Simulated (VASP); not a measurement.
# SiO2 (P4_2/mnm) in VASP: relaxation of cell and atoms with PBE

Aim: the relaxation of cell and atoms of SiO2 with PBE.

Program: VASP 6.6.1. These are calculated values, not measurements. Logs are shortened: lines on timing, memory, paths and dates and some standing lists are left out, and cuts for length are marked.

### 1 The cell of the first run

The structure is tetragonal, space group P4_2/mnm (No. 136). Conventional cell: a = 4.232 Å, b = 4.232 Å, c = 2.692 Å, α = 90.00°, β = 90.00°, γ = 90.00°. Si (site symmetry mmm) has 6 O at 1.77 to 1.84 Å within 2.4 Å. Within 2.4 Å of O (site symmetry m2m) lie 3 Si at 1.77 to 1.84 Å and 1 O at 2.31 Å.

### 2 Relaxation of cell and atoms, PBE

The input, INCAR:

```
SYSTEM = SiO2
  ALGO = Normal
  EDIFF = 1E-7
  EDIFFG = -0.002
  ENCUT = 600
  GGA = PE
  GGA_COMPAT = .FALSE.
  IBRION = 2
  ISIF = 3
  ISMEAR = 0
  LASPH = .TRUE.
  LCHARG = .FALSE.
  LREAL = .FALSE.
  LWAVE = .FALSE.
  NELM = 120
  NELMIN = 4
  NSW = 100
  PREC = Accurate
  SIGMA = 0.02
```

The input, KPOINTS:

```
k-points
0
G
  6 6 8
  0 0 0
```

The input, POSCAR:

```
SiO2
1.0
    4.2324967003      0.0000000000      0.0000000000
    0.0000000000      4.2324967003      0.0000000000
    0.0000000000      0.0000000000      2.6916670314
Si O
2 4
Direct
    0.0000000000      0.0000000000      0.0000000000
    0.5000000000      0.5000000000      0.5000000000
    0.3069928202      0.3069928202      0.0000000000
    0.6930071798      0.6930071798      0.0000000000
    0.1930071798      0.8069928202      0.5000000000
    0.8069928202      0.1930071798      0.5000000000
```

Potentials or basis: VASP PAW PBE potentials, release 64 (Si, O).

Started as:

```sh
$ cat potpaw_PBE.64/Si/POTCAR potpaw_PBE.64/O/POTCAR > POTCAR
$ mpirun -np 1 vasp_std > vasp.out
```

OUTCAR:

```text
SYSTEM = SiO2
   EDIFF = 1E-7
   EDIFFG = -0.002
   ENCUT = 600
   GGA = PE
   IBRION = 2
   ISIF = 3
   ISMEAR = 0
   LASPH = .TRUE.
   LREAL = .FALSE.
   NELM = 120
   NELMIN = 4
   NSW = 100
   PREC = Accurate

 ion  position               nearest neighbor table
   1  0.000  0.000  0.000-   5 1.77   6 1.77   5 1.77   6 1.77   3 1.84   4 1.84
   2  0.500  0.500  0.500-   3 1.77   4 1.77   3 1.77   4 1.77   5 1.84   6 1.84
   3  0.307  0.307  0.000-   2 1.77   2 1.77   1 1.84
   4  0.693  0.693  0.000-   2 1.77   2 1.77   1 1.84
   5  0.193  0.807  0.500-   1 1.77   1 1.77   2 1.84
   6  0.807  0.193  0.500-   1 1.77   1 1.77   2 1.84

  LATTYP: Found a simple tetragonal cell.
 ALAT       =     4.2324967003
 C/A-ratio  =     0.6359525410

  Lattice vectors:

 A1 = (   4.2324967003,   0.0000000000,   0.0000000000)
 A2 = (   0.0000000000,   4.2324967003,   0.0000000000)
 A3 = (   0.0000000000,   0.0000000000,   2.6916670314)

Analysis of symmetry for initial positions (statically):
=====================================================================
 Subroutine PRICEL returns:
 Original cell was already a primitive cell.

 Routine SETGRP: Setting up the symmetry group for a
 simple tetragonal supercell.

 Subroutine GETGRP returns: Found 16 space group operations
 (whereof  8 operations were pure point group operations)
 out of a pool of 16 trial point group operations.

The static configuration has the point symmetry D_2h.
 The point group associated with its full space group is D_4h.

Analysis of symmetry for dynamics (positions and initial velocities):
=====================================================================
 Subroutine PRICEL returns:
 Original cell was already a primitive cell.

 Routine SETGRP: Setting up the symmetry group for a
 simple tetragonal supercell.

 Subroutine GETGRP returns: Found 16 space group operations
 (whereof  8 operations were pure point group operations)
 out of a pool of 16 trial point group operations.

The dynamic configuration has the point symmetry D_2h.
 The point group associated with its full space group is D_4h.

 Subroutine INISYM returns: Found 16 space group operations
 (whereof  8 operations are pure point group operations),
 and found     1 'primitive' translations

----------------------------------------------------------------------------------------

                                     Primitive cell

  volume of cell :      48.2186

  direct lattice vectors                    reciprocal lattice vectors
     4.232496700  0.000000000  0.000000000     0.236267166  0.000000000  0.000000000
     0.000000000  4.232496700  0.000000000     0.000000000  0.236267166  0.000000000
     0.000000000  0.000000000  2.691667031     0.000000000  0.000000000  0.371516978

  length of vectors
     4.232496700  4.232496700  2.691667031     0.236267166  0.236267166  0.371516978

  position of ions in fractional coordinates (direct lattice)
     0.000000000  0.000000000  0.000000000
     0.500000000  0.500000000  0.500000000
     0.306992820  0.306992820  0.000000000
     0.693007180  0.693007180  0.000000000
     0.193007180  0.806992820  0.500000000
     0.806992820  0.193007180  0.500000000

  ion indices of the primitive-cell ions
   primitive index   ion index
                 1           1
                 2           2
                 3           3
                 4           4
                 5           5
                 6           6

----------------------------------------------------------------------------------------

 KPOINTS: k-points

Automatic generation of k-mesh.
 Grid dimensions read from file:
 generate k-points for:    6    6    8

 Generating k-lattice:

  Cartesian coordinates                     Fractional coordinates (reciprocal lattice)
     0.039377861  0.000000000  0.000000000     0.166666667  0.000000000  0.000000000
     0.000000000  0.039377861  0.000000000     0.000000000  0.166666667  0.000000000
     0.000000000  0.000000000  0.046439622     0.000000000  0.000000000  0.125000000

  Length of vectors
     0.039377861  0.039377861  0.046439622

  Shift w.r.t. Gamma in fractional coordinates (k-lattice)
     0.000000000  0.000000000  0.000000000

 Subroutine IBZKPT returns following result:
 ===========================================

 Found     50 irreducible k-points:

 Following reciprocal coordinates:
            Coordinates               Weight
  0.000000  0.000000  0.000000      1.000000
  0.166667  0.000000  0.000000      4.000000
  0.333333  0.000000  0.000000      4.000000
  0.500000  0.000000  0.000000      2.000000
  0.166667  0.166667  0.000000      4.000000
  0.333333  0.166667  0.000000      8.000000
[... 16 lines left out ...]
  0.333333  0.000000  0.250000      8.000000
  0.500000  0.000000  0.250000      4.000000
 [... further k-points ...]
   k-points           NKPTS =     50   k-points in BZ     NKDIM =     50   number of bands    NBANDS=     20
   number of dos      NEDOS =    301   number of ions     NIONS =      6
   total plane-waves  NPLWV =  31104
   dimension x,y,z NGX =    36 NGY =   36 NGZ =   24
   dimension x,y,z NGXF=    72 NGYF=   72 NGZF=   48
   ions per type =               2   4
   NGX,Y,Z   is equivalent  to a cutoff of  14.14, 14.14, 14.82 a.u.
   NGXF,Y,Z  is equivalent  to a cutoff of  28.28, 28.28, 29.65 a.u.
 SYSTEM =  SiO2
   PREC   = accura    normal or accurate (medium, high low for compatibility)
   ISTART =      0    job   : 0-new  1-cont  2-samecut
   ICHARG =      2    charge: 1-file 2-atom 10-const
   ISPIN  =      1    spin polarized calculation?
   LNONCOLLINEAR =      F non collinear calculations
   LSORBIT =      F    spin-orbit coupling
   LASPH  =      T    aspherical Exc in radial PAW
   ENCUT  =  600.0 eV  44.10 Ry    6.64 a.u.   8.45  8.45  5.38*2*pi/ulx,y,z
   NELM   =    120;   NELMIN=  4; NELMDL= -5     # of ELM steps
   EDIFF  = 0.1E-06   stopping-criterion for ELM
   LREAL  =      F    real-space projection
   EDIFFG = -.2E-02   stopping-criterion for IOM
   NSW    =    100    number of steps for IOM
   IBRION =      2    ionic relax: 0-MD 1-quasi-New 2-CG
   NFREE  =      1    steps in history (QN), initial steepest desc. (CG)
   ISIF   =      3    stress and relaxation
   ISYM   =      2    0-nonsym 1-usesym 2-fastsym
   POTIM  = 0.5000    time-step for ionic-motion
   TEBEG  =    0.0;   TEEND  =   0.0 temperature during run
   PSTRESS=    0.0 pullay stress
   NELECT =      32.0000    total number of electrons
   NUPDOWN=      -1.0000    fix difference up-down
   EMIN   =  10.00;   EMAX   =-10.00  energy-range for DOS
   EFERMI =   0.00;   METHOD = LEGACY
   ISMEAR =     0;   SIGMA  =   0.02  broadening in eV -4-tet -1-fermi 0-gaus
   EFERMI_NEDOS =   21; number of points for ismear=-14 and -15
   IALGO  =     38    algorithm
   IMIX   =      4    mixing-type and parameters
     AMIX     =   0.40;   BMIX     =  1.00
     AMIX_MAG =   1.60;   BMIX_MAG =  1.00
  volume/ion in A,a.u.               =       8.04        54.23
  Fermi-wavevector in a.u.,A,eV,Ry     =   1.427973  2.698477 27.743729  2.039107
  Thomas-Fermi vector in A             =   2.548085
   LORBIT       =      0    0 simple, 1 ext, 2 COOP (PROOUT), +10 PAW based schemes
   GGA     = PE    functional components
   LHFCALC =     F    Hartree Fock is set to
   AEXX    =    0.0000 exact exchange contribution
   IVDW    =     0    specifies the selected vdW correction
   LEPSILON=     F    determine dielectric tensor
   LRPA    =     F    only Hartree local field effects (RPA)
 conjugate gradient relaxation of ions
 non-spin polarized calculation
 Gauss-broadening in eV      SIGMA  =   0.02
  energy-cutoff  :      600.00
  volume of cell :       48.22
 maximum number of plane-waves:      1634
 NGX is ok and might be reduce to    36
   NGX = 17   NGY = 17   NGZ = 11

--------------------------------------- Ionic step        1  -------------------------------------------

 number of electron      32.0000007 magnetization

 Free energy of the ion-electron system (eV)
  ---------------------------------------------------
  ext. energy  EPLUGINS =         0.00000000
  ---------------------------------------------------
  free energy    TOTEN  =       -46.33089658 eV

  energy without entropy =      -46.33089658  energy(sigma->0) =      -46.33089658

------------------------ aborting loop because EDIFF is reached ----------------------------------------

  FORCE on cell =-STRESS in cart. coord.  units (eV):
  Direction    XX          YY          ZZ          XY          YZ          ZX
  --------------------------------------------------------------------------------------
  -------------------------------------------------------------------------------------
  Total        0.0069152      0.0069152      0.0384807      0.0000000      0.0000000      0.0000000
  in kB        0.2297728      0.2297728      1.2786118      0.0000000      0.0000000      0.0000000
  external PRESSURE =       0.5793858 kB  Pullay stress =       0.0000000 kB
[... 185 lines left out ...]
  energy  without entropy=      -46.3310063226  energy(sigma->0) =      -46.33100632

--------------------------------------- Ionic step        6  -------------------------------------------

 number of electron      32.0000007 magnetization

 Free energy of the ion-electron system (eV)
  ---------------------------------------------------
  ext. energy  EPLUGINS =         0.00000000
  ---------------------------------------------------
  free energy    TOTEN  =       -46.33100869 eV

  energy without entropy =      -46.33100869  energy(sigma->0) =      -46.33100869

 E-fermi :   7.8442     XC(G=0): -12.0895

 val. band max:        7.7574058816   @ k =   0.0000   0.0000   0.0000
 cond. band min:      12.7935129162   @ k =   0.0000   0.0000   0.0000
 fundamental gap:      5.0361070346
 Fermi energy:         7.8441509882

 k-point     1 :       0.0000    0.0000    0.0000
  band No.  band energies     occupation
      1     -14.4680      2.00000
      2     -11.0009      2.00000
      3     -11.0009      2.00000
      4     -10.8251      2.00000
      5      -2.8753      2.00000
      6       1.5179      2.00000
[... 12 lines left out ...]
     19      16.0290      0.00000
[... 513 lines left out ...]
      4     -10.3785      2.00000
      5      -0.7562      2.00000
      6      -0.7562      2.00000
[... 12 lines left out ...]
     19      18.0038      0.00000
     20      18.0038      0.00000

 [... further k-points ...]

------------------------ aborting loop because EDIFF is reached ----------------------------------------

  FORCE on cell =-STRESS in cart. coord.  units (eV):
  Direction    XX          YY          ZZ          XY          YZ          ZX
  --------------------------------------------------------------------------------------
  -------------------------------------------------------------------------------------
  Total        0.0000316      0.0000316     -0.0079941      0.0000000      0.0000000      0.0000000
  in kB        0.0010518      0.0010518     -0.2657238      0.0000000      0.0000000      0.0000000
  external PRESSURE =      -0.0878734 kB  Pullay stress =       0.0000000 kB
[... 21 lines left out ...]
  FREE ENERGIE OF THE ION-ELECTRON SYSTEM (eV)
  ---------------------------------------------------
  free  energy   TOTEN  =       -46.3310086910 eV

  energy  without entropy=      -46.3310086910  energy(sigma->0) =      -46.33100869

 reached required accuracy - stopping structural energy minimisation
```

Wall time 3.3 min (1 thread of Intel Xeon 8481C, shared host); peak memory 0.2 GiB.

Results:

- Free energy: -46.3310 eV
- Relaxed volume: 8.03 Å³/atom
- Relaxed cell: a = 4.231 Å, b = 4.231 Å, c = 2.693 Å, α = 90.00°, β = 90.00°, γ = 90.00°
- Space group after relaxing (to 0.1 Å): P4_2/mnm (No. 136)
- Energy gained by relaxing: 0.0 meV/atom
- Ionic steps: 6
- Pressure after relaxing: 0.0 GPa
- Band gap on the k mesh: 5.04 eV

The path:
```tsv
step	energy change (eV)	largest force (eV/Å)	pressure (GPa)	volume (Å³)
1	0.0000	0.0372	0.06	48.22
2	-0.0001	0.0190	-0.25	48.24
3	-0.0001	0.0017	-0.14	48.23
4	-0.0001	0.0014	0.06	48.19
5	-0.0001	0.0008	0.03	48.20
6	-0.0001	0.0003	-0.01	48.20
```

Final structure:
```xyz
6
Lattice="4.2308 0.0000 0.0000 0.0000 4.2308 0.0000 0.0000 0.0000 2.6928" Properties=species:S:1:pos:R:3 pbc="T T T"
Si    0.0000    4.2308    0.0000
Si    2.1154    2.1154    1.3464
O     1.2978    1.2978    2.6928
O     2.9330    2.9330    0.0000
O     0.8176    3.4132    1.3464
O     3.4132    0.8176    1.3464
```

A k mesh can miss the band edges.
